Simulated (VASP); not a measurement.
A run of VASP 6.6.1 is set up as follows.

The input INCAR:

```
PREC     = Accurate       # precision mode
ENCUT    = 400            # plane-wave cutoff, eV
EDIFF    = 1E-6           # SCF threshold, eV
ISMEAR   = -1             # smearing method
SIGMA    = 0.1            # smearing width, eV
LREAL    = F              # projectors in reciprocal space
LASPH    = T              # aspherical terms in the spheres
NELM     = 120            # most SCF steps
ALGO     = Normal         # electronic algorithm
ISIF     = 2              # what is computed and relaxed
LWAVE    = F              # write WAVECAR
LCHARG   = T              # write CHGCAR
GGA      = PE             # functional
LELF     = T              # ELF
LVHAR    = T            
NBANDS   = 80             # bands
GGA_COMPAT= F
```

File KPOINTS:

```
regular mesh
0
Gamma
  2 4 4
```

File POSCAR:

```
Tl7Hg4
1.0
    0.1218930000      7.6637270000      5.9182140000
    3.7210950000     -3.7395180000      2.9184010000
    3.8695980000      3.8747160000     -2.9356500000
Hg Tl
4 7
Direct
    0.1328860000      0.1125440000      0.8792450000
    0.6185390000      0.6272280000      0.3771110000
    0.3825050000      0.3738950000      0.6122100000
    0.8738710000      0.8543010000      0.1233290000
    0.3311080000      0.8331660000      0.4810450000
    0.8271820000      0.3266510000      0.9766350000
    0.0764190000      0.2532300000      0.4348980000
    0.5841260000      0.7685400000      0.9207720000
    0.1705450000      0.6755740000      0.0219470000
    0.4209160000      0.2682330000      0.0828130000
    0.9150640000      0.7566070000      0.5821320000
```

Potentials or basis: VASP PAW PBE potentials, release 64 (Hg, Tl_d).

Launch:

```sh
$ cat potpaw_PBE.64/Hg/POTCAR potpaw_PBE.64/Tl_d/POTCAR > POTCAR
$ mpirun -np 1 vasp_std > vasp.out
```

(1) Predict the band gap on the k mesh.

(2) What does it give for the pressure?

Results:

(1) zero (an odd number of electrons rules out a gap without spin polarisation).

(2) 2.1 GPa.

Caveat: spin-orbit coupling is left out, which moves the levels of the heavy elements.

Time and hardware: the PBE single point behind this (11 atoms in its input) took 4.7 min of wall time on one MPI rank of Intel Xeon Platinum 8375C (Ice Lake). The host was shared, so the time is rough.
